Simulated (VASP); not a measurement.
# Li (P-3m1) in VASP: single point with PBEsol+D4

Aim: the single point of Li with PBEsol+D4.

Everything below comes from runs of VASP 6.6.1. Logs are shortened: lines on timing, memory, paths and dates and some standing lists are left out, and cuts for length are marked.

## 1. The cell of the first run

Symmetry: P-3m1, No. 164, trigonal system. Conventional cell: a = 3.221 Å, b = 3.221 Å, c = 5.076 Å, α = 90.00°, β = 90.00°, γ = 120.00°. Li (site symmetry 3m) has 9 Li at 2.38 to 3.22 Å within 3.3 Å.

## 2. Single point, PBEsol+D4

The input, INCAR:

```
SYSTEM = Li
PREC = Accurate ; ENCUT = 750
EDIFF = 1E-6 ; ISMEAR = 1
SIGMA = 0.3 ; LREAL = .False.
LASPH = .True. ; NELM = 120
ALGO = Normal ; ISIF = 2
LWAVE = .False. ; LCHARG = .False.
GGA = PS ; IVDW = 13
NBANDS = 10 ; GGA_COMPAT = .False.
```

The input, KPOINTS:

```
Automatic mesh
0
Gamma
  8 8 5
  0 0 0
```

The input, POSCAR:

```
Li
1.0
    3.2214600000      0.0000000000      0.0000000000
   -1.6107300000      2.7898700000      0.0000000000
    0.0000000000      0.0000000000      5.0759700000
Li
2
Direct
    0.6666666667      0.3333333333      0.3544900000
    0.3333333333      0.6666666667      0.6455100000
```

Potentials or basis: VASP PAW PBE potentials, release 64 (Li_sv).

Started as:

```sh
$ cat potpaw_PBE.64/Li_sv/POTCAR > POTCAR
$ mpirun -np 1 vasp_std > vasp.out
```

OUTCAR:

```text
SYSTEM = Li
   PREC = Accurate
   ENCUT = 750
   EDIFF = 1E-6
   ISMEAR = 1
   LREAL = .False.
   LASPH = .True.
   NELM = 120
   ISIF = 2
   GGA = PS
   IVDW = 13

 ion  position               nearest neighbor table
   1  0.667  0.333  0.354-   2 2.38   2 2.38   2 2.38
   2  0.333  0.667  0.646-   1 2.38   1 2.38   1 2.38

  LATTYP: Found a hexagonal cell.
 ALAT       =     3.2214600000
 C/A-ratio  =     1.5756737628

  Lattice vectors:

 A1 = (   3.2214600000,   0.0000000000,   0.0000000000)
 A2 = (  -1.6107300000,   2.7898700000,   0.0000000000)
 A3 = (   0.0000000000,   0.0000000000,   5.0759700000)

Analysis of symmetry for initial positions (statically):
=====================================================================
 Subroutine PRICEL returns:
 Original cell was already a primitive cell.

 Routine SETGRP: Setting up the symmetry group for a
 hexagonal supercell.

 Subroutine GETGRP returns: Found 12 space group operations
 (whereof 12 operations were pure point group operations)
 out of a pool of 24 trial point group operations.

The static configuration has the point symmetry D_3d.

Analysis of symmetry for dynamics (positions and initial velocities):
=====================================================================
 Subroutine PRICEL returns:
 Original cell was already a primitive cell.

 Routine SETGRP: Setting up the symmetry group for a
 hexagonal supercell.

 Subroutine GETGRP returns: Found 12 space group operations
 (whereof 12 operations were pure point group operations)
 out of a pool of 24 trial point group operations.

The dynamic configuration has the point symmetry D_3d.

 Subroutine INISYM returns: Found 12 space group operations
 (whereof 12 operations are pure point group operations),
 and found     1 'primitive' translations

----------------------------------------------------------------------------------------

                                     Primitive cell

  volume of cell :      45.6200

  direct lattice vectors                    reciprocal lattice vectors
     3.221460000  0.000000000  0.000000000     0.310418258  0.179219820  0.000000000
    -1.610730000  2.789870000  0.000000000     0.000000000  0.358439641  0.000000000
     0.000000000  0.000000000  5.075970000     0.000000000  0.000000000  0.197006680

  length of vectors
     3.221460000  3.221463293  5.075970000     0.358440007  0.358439641  0.197006680

  position of ions in fractional coordinates (direct lattice)
     0.666666667  0.333333333  0.354490000
     0.333333333  0.666666667  0.645510000

  ion indices of the primitive-cell ions
   primitive index   ion index
                 1           1
                 2           2

----------------------------------------------------------------------------------------

 KPOINTS: Automatic mesh

Automatic generation of k-mesh.
 Grid dimensions read from file:
 generate k-points for:    8    8    5

 Generating k-lattice:

  Cartesian coordinates                     Fractional coordinates (reciprocal lattice)
     0.038802282  0.022402478  0.000000000     0.125000000  0.000000000  0.000000000
     0.000000000  0.044804955  0.000000000     0.000000000  0.125000000  0.000000000
     0.000000000  0.000000000  0.039401336     0.000000000  0.000000000  0.200000000

  Length of vectors
     0.044805001  0.044804955  0.039401336

  Shift w.r.t. Gamma in fractional coordinates (k-lattice)
     0.000000000  0.000000000  0.000000000

 Subroutine IBZKPT returns following result:
 ===========================================

 Found     40 irreducible k-points:

 Following reciprocal coordinates:
            Coordinates               Weight
  0.000000  0.000000  0.000000      1.000000
  0.125000  0.000000  0.000000      6.000000
  0.250000  0.000000  0.000000      6.000000
  0.375000  0.000000  0.000000      6.000000
  0.500000  0.000000  0.000000      3.000000
  0.125000  0.125000  0.000000      6.000000
[... 16 lines left out ...]
 -0.125000  0.500000  0.200000     12.000000
  0.250000  0.250000  0.200000     12.000000
 [... further k-points ...]
   k-points           NKPTS =     40   k-points in BZ     NKDIM =     40   number of bands    NBANDS=     10
   number of dos      NEDOS =    301   number of ions     NIONS =      2
   total plane-waves  NPLWV =  43200
   dimension x,y,z NGX =    30 NGY =   30 NGZ =   48
   dimension x,y,z NGXF=    60 NGYF=   60 NGZF=   96
   ions per type =               2
   NGX,Y,Z   is equivalent  to a cutoff of  15.48, 15.48, 15.72 a.u.
   NGXF,Y,Z  is equivalent  to a cutoff of  30.96, 30.96, 31.44 a.u.
 SYSTEM =  Li
   PREC   = accura    normal or accurate (medium, high low for compatibility)
   ISTART =      0    job   : 0-new  1-cont  2-samecut
   ICHARG =      2    charge: 1-file 2-atom 10-const
   ISPIN  =      1    spin polarized calculation?
   LNONCOLLINEAR =      F non collinear calculations
   LSORBIT =      F    spin-orbit coupling
   LASPH  =      T    aspherical Exc in radial PAW
   ENCUT  =  750.0 eV  55.12 Ry    7.42 a.u.   7.19  7.19 11.33*2*pi/ulx,y,z
   NELM   =    120;   NELMIN=  2; NELMDL= -5     # of ELM steps
   EDIFF  = 0.1E-05   stopping-criterion for ELM
   LREAL  =      F    real-space projection
   EDIFFG = 0.1E-04   stopping-criterion for IOM
   NSW    =      0    number of steps for IOM
   IBRION =     -1    ionic relax: 0-MD 1-quasi-New 2-CG
   NFREE  =      0    steps in history (QN), initial steepest desc. (CG)
   ISIF   =      2    stress and relaxation
   ISYM   =      2    0-nonsym 1-usesym 2-fastsym
   POTIM  = 0.5000    time-step for ionic-motion
   TEBEG  =    0.0;   TEEND  =   0.0 temperature during run
   PSTRESS=    0.0 pullay stress
   NELECT =       6.0000    total number of electrons
   NUPDOWN=      -1.0000    fix difference up-down
   EMIN   =  10.00;   EMAX   =-10.00  energy-range for DOS
   EFERMI =   0.00;   METHOD = LEGACY
   ISMEAR =     1;   SIGMA  =   0.30  broadening in eV -4-tet -1-fermi 0-gaus
   EFERMI_NEDOS =   21; number of points for ismear=-14 and -15
   IALGO  =     38    algorithm
   IMIX   =      4    mixing-type and parameters
     AMIX     =   0.40;   BMIX     =  1.00
     AMIX_MAG =   1.60;   BMIX_MAG =  1.00
  volume/ion in A,a.u.               =      22.81       153.93
  Fermi-wavevector in a.u.,A,eV,Ry     =   0.832543  1.573278  9.430576  0.693128
  Thomas-Fermi vector in A             =   1.945616
   LORBIT       =      0    0 simple, 1 ext, 2 COOP (PROOUT), +10 PAW based schemes
   GGA     = PS    functional components
   LHFCALC =     F    Hartree Fock is set to
   AEXX    =    0.0000 exact exchange contribution
   IVDW    =    13    specifies the selected vdW correction
   LEPSILON=     F    determine dielectric tensor
   LRPA    =     F    only Hartree local field effects (RPA)
 non-spin polarized calculation
 Methfessel and Paxton  Order N= 1 SIGMA  =   0.30
  energy-cutoff  :      750.00
  volume of cell :       45.62
 maximum number of plane-waves:      2140
 NGX is ok and might be reduce to    30

 number of electron       6.0000010 magnetization

 Free energy of the ion-electron system (eV)
  ---------------------------------------------------
  ext. energy  EPLUGINS =         0.00000000
  ---------------------------------------------------
  free energy    TOTEN  =        -3.22798367 eV

  energy without entropy =       -3.22991670  energy(sigma->0) =       -3.22862801

 E-fermi :   0.0945     XC(G=0):  -6.5666

 val. band max:        0.0440842075   @ k =  -0.1250   0.5000   0.4000
 cond. band min:       0.1028356371   @ k =   0.5000   0.0000   0.4000
 fundamental gap:      0.0587514296
 Fermi energy:         0.0944776794

 k-point     1 :       0.0000    0.0000    0.0000
  band No.  band energies     occupation
      1     -45.9677      2.00000
      2     -45.8440      2.00000
      3      -3.0379      2.00000
      4       1.3865     -0.00000
      5       2.0954     -0.00000
      6      10.3820      0.00000
      7      10.3820      0.00000
      8      12.4706      0.00000
      9      12.4706      0.00000
     10      15.1409      0.00000

 k-point     2 :       0.1250    0.0000    0.0000
  band No.  band energies     occupation
      1     -45.9625      2.00000
      2     -45.8472      2.00000
      3      -2.8249      2.00000
      4       1.6524     -0.00000
      5       2.2479     -0.00000
      6       8.6899      0.00000
      7       9.2899      0.00000
      8      12.4654      0.00000
      9      13.5214      0.00000
     10      14.2409      0.00000

 k-point     3 :       0.2500    0.0000    0.0000
  band No.  band energies     occupation
      1     -45.9483      2.00000
      2     -45.8563      2.00000
      3      -2.1894      2.00000
      4       2.4417     -0.00000
      5       2.5834     -0.00000
      6       6.2164      0.00000
      7       7.9884      0.00000
      8      11.2656      0.00000
      9      11.7992      0.00000
     10      12.5496      0.00000

 k-point     4 :       0.3750    0.0000    0.0000
  band No.  band energies     occupation
      1     -45.9300      2.00000
      2     -45.8696      2.00000
      3      -1.1610      2.00000
      4       2.1583     -0.00000
      5       3.7511     -0.00000
      6       5.1525     -0.00000
      7       7.1589      0.00000
      8       8.7359      0.00000
      9       8.8950      0.00000
     10      12.3474      0.00000
[... 222 lines left out ...]
 k-point    22 :       0.3750    0.1250    0.2000
  band No.  band energies     occupation
      1     -45.9192      2.00000
      2     -45.8783      2.00000
      3      -0.2837      2.07054
      4       1.7106     -0.00000
      5       3.5842     -0.00000
      6       5.1156     -0.00000
      7       6.4733      0.00000
      8       7.6018      0.00000
      9      10.2807      0.00000
     10      10.7366      0.00000

 k-point    23 :      -0.1250    0.5000    0.2000
  band No.  band energies     occupation
      1     -45.9192      2.00000
      2     -45.8783      2.00000
      3      -0.2315      2.06387
      4       1.4981     -0.00000
      5       3.9056     -0.00000
      6       5.3082     -0.00000
      7       5.7407     -0.00000
      8       8.7237      0.00000
      9       9.1349      0.00000
     10      11.1190      0.00000

 k-point    24 :       0.2500    0.2500    0.2000
  band No.  band energies     occupation
      1     -45.9192      2.00000
      2     -45.8783      2.00000
      3      -0.3728      2.05005
      4       2.2071     -0.00000
      5       3.3492     -0.00000
      6       4.6407     -0.00000
      7       6.6063      0.00000
      8       7.7349      0.00000
      9       9.5049      0.00000
     10      12.0224      0.00000

 [... further k-points ...]

------------------------ aborting loop because EDIFF is reached ----------------------------------------

  DFT-D4 for vdW energy calculation

  Edisp (eV):   -0.01957

  FORCE on cell =-STRESS in cart. coord.  units (eV):
  Direction    XX          YY          ZZ          XY          YZ          ZX
  --------------------------------------------------------------------------------------
  -------------------------------------------------------------------------------------
  Total       0.52532     0.52532     0.99889     0.00000     0.00000     0.00000
  in kB      18.44919    18.44924    35.08093     0.00000     0.00000     0.00000
  external pressure =       23.99 kB  Pullay stress =        0.00 kB

 VOLUME and BASIS-vectors are now :
 -----------------------------------------------------------------------------
  energy-cutoff  :      750.00
  volume of cell :       45.62
      direct lattice vectors                 reciprocal lattice vectors
     3.221460000  0.000000000  0.000000000     0.310418258  0.179219820  0.000000000
    -1.610730000  2.789870000  0.000000000     0.000000000  0.358439641  0.000000000
     0.000000000  0.000000000  5.075970000     0.000000000  0.000000000  0.197006680

 POSITION                                       TOTAL-FORCE (eV/Angst)
 -----------------------------------------------------------------------------------
      1.61073      0.92996      1.79938         0.000000     -0.000000     -1.415583
     -0.00000      1.85991      3.27659         0.000000      0.000000      1.415583
 -----------------------------------------------------------------------------------
    total drift:                                0.000000      0.000000      0.000000

  FREE ENERGIE OF THE ION-ELECTRON SYSTEM (eV)
  ---------------------------------------------------
  free  energy   TOTEN  =        -3.2475513438 eV

  energy  without entropy=       -3.2494843811  energy(sigma->0) =       -3.24819569
```

It took 25 s on 1 thread of Intel Xeon Platinum 8259CL at 2.50GHz (Skylake/Cascade Lake), shared host; peak memory 0.19 GiB.

What came out:

```
Free energy                : -3.2476 eV
Pressure                   : 2.4 GPa
Largest force              : 1.416 eV/Å
Band gap on the k mesh     : zero (bands 3 and 4 overlap by 2.13 eV)
Dispersion energy per atom : -0.010 eV
```

Forces in eV/Å, atoms in the order of the input:
```
Li   0.000  0.000 -1.416
Li   0.000  0.000  1.416
```

Levels at points of the mesh, in eV from the Fermi level:
```
           k point  band 1  band 2  band 3  band 4  band 5  band 6  band 7
(0.00, 0.00, 0.00)  -46.06  -45.94   -3.13    1.29    2.00   10.29   10.29
(0.50, 0.00, 0.00)  -46.01  -45.97   -0.30    1.00    4.86    5.39    6.78
```

Caveat: the PAW data sets were made with another functional, which shifts forces and pressure a little.

The gap in the log of VASP goes by the Fermi energy; the results here count the filled bands.